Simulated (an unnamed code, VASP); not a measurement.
# One calculation of Te2W, two programs

The input INCAR:

```
  ALGO = Normal
  DIPOL = 0.5 0.5 0.416
  EDIFF = 1E-6
  ENCUT = 400
  GGA = PS
  GGA_COMPAT = F
  IDIPOL = 3
  ISIF = 2
  ISMEAR = 0
  IVDW = 13
  LASPH = T
  LCHARG = F
  LDIPOL = T
  LREAL = F
  LWAVE = F
  NBANDS = 20
  NELM = 120
  NELMDL = -8
  PREC = Accurate
  SIGMA = 0.04
```

File KPOINTS:

```
k-points
0
Gamma
  12 12 1
```

The input POSCAR:

```
Te2W
1.0
    3.4109883559      0.0000000000      0.0000000000
   -1.7054941779      2.9540025682      0.0000000000
    0.0000000000      0.0000000000     21.8400000000
Te W
2 1
Direct
    0.6666666667      0.3333333333      0.3314231052
    0.6666666667      0.3333333333      0.5000960686
    0.3333333333      0.6666666667      0.4157399274
```

Input for the unnamed code:

```yaml
crystal:
  lattice:
    - [3.4109883559, 0.0, 0.0]
    - [-1.7054941779, 2.9540025682, 0.0]
    - [0.0, 0.0, 21.84]
  atoms:
    - { symbol: Te, position: [0.6666666667, 0.3333333333, 0.3314231052] }
    - { symbol: W, position: [0.3333333333, 0.6666666667, 0.4157399274] }
    - { symbol: Te, position: [0.6666666667, 0.3333333333, 0.5000960686] }
basis:
  ecutwfc: 420
kpoints:
  mp_grid: { grid: [12, 12, 1] }
hamiltonian:
  xc: pbesol
  dispersion: d4
  pseudopotentials: { kind: paw, paw: { folder: soft_1 } }
scf:
  occupations: { method: gaussian, width: 0.04 }
  n_extra_bands: 7
  max_iter: 160
output:
  forces: true
  eigenvalues: true
  write_density: true
  write_potential: true
  elf: true
  volumetric_format: npy
efield:
  axis: 3
  dipole_correction: true
```

Alike in both runs: task single point; functional PBEsol; dispersion D4; k mesh 12 × 12 × 1; occupations gaussian, width 0.04 eV; no spin polarisation.

```csv
,VASP,unnamed code
version,VASP 6.6.1,unnamed code
potentials or method,"VASP PAW PBE potentials, release 64 (Te, W_sv), cutoff 400 eV","scalar-relativistic, plane waves, PAW"
valence electrons in the cell,26,46
```

The unnamed code gave:

| Quantity | Value |
| --- | --- |
| gap on the k mesh at the Fermi level (eV) | 1.27 |
| least direct gap on the mesh (eV) | 1.52 |
| rms of the force components (eV/Å) | 0.005 |

Task: What did VASP give for the same quantities?

Result: gap on the k mesh at the Fermi level (eV): 1.27; least direct gap on the mesh (eV): 1.51; rms of the force components (eV/Å): 0.020.

VASP's potentials were made for PBE, not for PBEsol, and the unnamed code warns of the same on its side. VASP's potentials hold 26 valence electrons a cell and the unnamed code's 46, so a difference there can come from the potentials and not from the codes. The unnamed code's warnings: xc potential rough in thin density.

Spin-orbit coupling is off throughout.

Cost of the runs:

- unnamed code: 8 s of wall time on 2 threads of an Arm Neoverse V2, started by `dft run input.yaml --threads 2 --pin off --max-ram 5120MiB --backend cpu --events-out ev --progress --plain --runs-dir out`.

Each time is that of a single run on a shared host, so it is rough. A time includes anything else that the run computed. The unnamed code was a development build. These times show the scale of the cost.
